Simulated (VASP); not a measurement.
Li2P: relaxation of cell and atoms with PBE

Li2P:

```
Li P
1.0
    -2.06917    2.06917    5.74821
     2.06917   -2.06917    5.74821
     2.06917    2.06917   -5.74821
Li P
4 2
Direct
  0.50000 0.00000 0.50000
  0.00000 0.50000 0.50000
  0.32264 0.32264 0.00000
  0.67736 0.67736 0.00000
  0.10333 0.10333 0.00000
  0.89667 0.89667 0.00000
```

```yaml
Program: VASP 6.6.1
Task: relaxation of cell and atoms
Functional: PBE
Potentials_or_basis: VASP PAW PBE potentials, release 64 (Li_sv, P)
Cutoff: 600 eV
k_mesh: 12 × 12 × 12
Occupations: gaussian, width 0.1 eV
Spin: no spin polarisation
Dipole_correction: no
Further_INCAR_settings: ALGO = Normal; EDIFF = 1e-06; IBRION = 2; EDIFFG = -0.01; NSW = 100; ISIF = 3
```

```
Relaxed volume                        : 16.50 Å³/atom
Relaxed cell                          : a = 6.434 Å, b = 6.434 Å, c = 6.434 Å, α = 142.28°, β = 142.28°, γ = 54.41°
Space group after relaxing (to 0.1 Å) : I4/mmm (No. 139)
Energy gained by relaxing             : 0.3 meV/atom
Ionic steps                           : 10
Pressure after relaxing               : 0.0 GPa
Band gap on the k mesh                : zero (bands 11 and 12 overlap by 1.25 eV)
```

Step by step:
```tsv
step	energy change (eV)	largest force (eV/Å)	pressure (GPa)	volume (Å³)
1	0.0000	0.0305	0.11	98.44
2	-0.0007	0.0313	0.07	98.61
3	-0.0014	0.0324	0.02	98.85
4	-0.0011	0.0349	-0.08	99.34
5	-0.0015	0.0331	-0.02	99.02
6	-0.0017	0.0262	-0.01	99.01
7	-0.0019	0.0181	0.01	99.00
8	-0.0019	0.0211	0.01	99.00
9	-0.0019	0.0120	0.04	99.04
10	-0.0019	0.0018	0.03	99.02
```

Final structure:
```yaml
crystal:
  lattice:
    - [-2.07988, 2.07988, 5.72271]
    - [2.07988, -2.07988, 5.72271]
    - [2.07988, 2.07988, -5.72271]
  atoms:
    - { symbol: Li, position: [0.50000, 0.00000, 0.50000] }
    - { symbol: Li, position: [0.00000, 0.50000, 0.50000] }
    - { symbol: Li, position: [0.32103, 0.32103, 0.00000] }
    - { symbol: Li, position: [0.67897, 0.67897, 0.00000] }
    - { symbol: P, position: [0.10306, 0.10306, 0.00000] }
    - { symbol: P, position: [0.89694, 0.89694, 0.00000] }
```

Levels at points of the mesh, in eV from the Fermi level:
| k point | band 8 | band 9 | band 10 | band 11 | band 12 | band 13 | band 14 | band 15 |
| --- | --- | --- | --- | --- | --- | --- | --- | --- |
| (0.00, 0.00, 0.00) | -2.86 | -2.86 | -0.57 | -0.57 | 0.55 | 1.81 | 3.90 | 4.56 |
| (0.50, 0.00, 0.00) | -3.94 | -2.52 | -2.29 | 0.22 | 0.89 | 2.96 | 3.31 | 3.40 |
| (0.50, 0.50, 0.00) | -3.51 | -3.37 | -2.75 | -1.67 | -0.90 | 1.62 | 2.74 | 3.73 |
| (0.50, 0.50, 0.50) | -3.08 | -3.08 | -0.09 | 0.20 | 0.20 | 0.60 | 3.14 | 4.06 |

Wall time 43 min on 1 thread of Intel(R) Xeon(R) Platinum 8259CL CPU @ 2.50GHz (Skylake/Cascade Lake), with other jobs on the host, peak memory 0.55 GiB.

Caveat: the cutoff is under 1.25 times the usual one of these potentials, so pressure, stress and relaxed cells hold a basis-set (Pulay) error.
